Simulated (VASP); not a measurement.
Write the native input for VASP 6.6.1 that does the following.

| Quantity | Value |
| --- | --- |
| Task | single point |
| Functional | PBE |
| Potentials or basis | VASP PAW PBE potentials, release 64 (Tm_3, I), 4f in core |
| Cutoff | 500 eV |
| k mesh | 2 × 2 × 2 |
| Occupations | gaussian, width 0.1 eV |
| Spin | no spin polarisation |
| Dipole correction | no |
| Further INCAR settings | ALGO = Normal; EDIFF = 1e-06; NBANDS = 48 |

The structure of TmI4 lies in POSCAR:

```
TmI4
1.0
    0.0000000000      7.1692136490      7.1692136490
    7.1692136490      0.0000000000      7.1692136490
    7.1692136490      7.1692136490      0.0000000000
Tm I
2 8
Direct
    0.2500000000      0.2500000000      0.2500000000
    0.7500000000      0.7500000000      0.7500000000
    0.6366566725      0.6366566725      0.6366566725
    0.6366566725      0.6366566725      0.0900299826
    0.6366566725      0.0900299826      0.6366566725
    0.0900299826      0.6366566725      0.6366566725
    0.3633433275      0.3633433275      0.9099700174
    0.3633433275      0.3633433275      0.3633433275
    0.3633433275      0.9099700174      0.3633433275
    0.9099700174      0.3633433275      0.3633433275
```

The cell was generated, and may not be a known phase.

One way to write it, as run:

INCAR

```
PREC     = Accurate       # precision mode
ENCUT    = 500            # plane-wave cutoff, eV
EDIFF    = 1E-6           # SCF threshold, eV
ISMEAR   = 0              # smearing method
SIGMA    = 0.1            # smearing width, eV
LREAL    = F              # projectors in reciprocal space
LASPH    = T              # aspherical terms in the spheres
NELM     = 200            # most SCF steps
ALGO     = Normal         # electronic algorithm
ISIF     = 2              # what is computed and relaxed
LWAVE    = F              # write WAVECAR
LCHARG   = F              # write CHGCAR
GGA      = PE             # functional
NBANDS   = 48             # bands
GGA_COMPAT= F            
LMAXMIX  = 6              # l up to which the mixer works
```

KPOINTS

```
regular mesh
0
Gamma
  2 2 2
```

Potentials or basis: VASP PAW PBE potentials, release 64 (Tm_3, I), 4f in core.

Launch:

```bash
$ cat potpaw_PBE.64/Tm_3/POTCAR potpaw_PBE.64/I/POTCAR > POTCAR
$ mpirun -np 1 vasp_std > vasp.out
```

It gave:

```yaml
Pressure: 0.5 GPa
Largest_force: 0.127 eV/Å
Band_gap_on_the_k_mesh: zero (bands 37 and 38 overlap by 0.01 eV)
```

Caveat: the k points lie up to 0.38 Å⁻¹ apart; spin-orbit coupling is left out, which moves the levels of the heavy elements; the 4f electrons are frozen in the core, so they carry no moment and show no levels; the run has no spin polarisation.

It took 5.1 min on 1 thread of Intel(R) Xeon(R) Platinum 8488C (Sapphire Rapids), with other jobs on the host, peak memory 0.94 GiB.
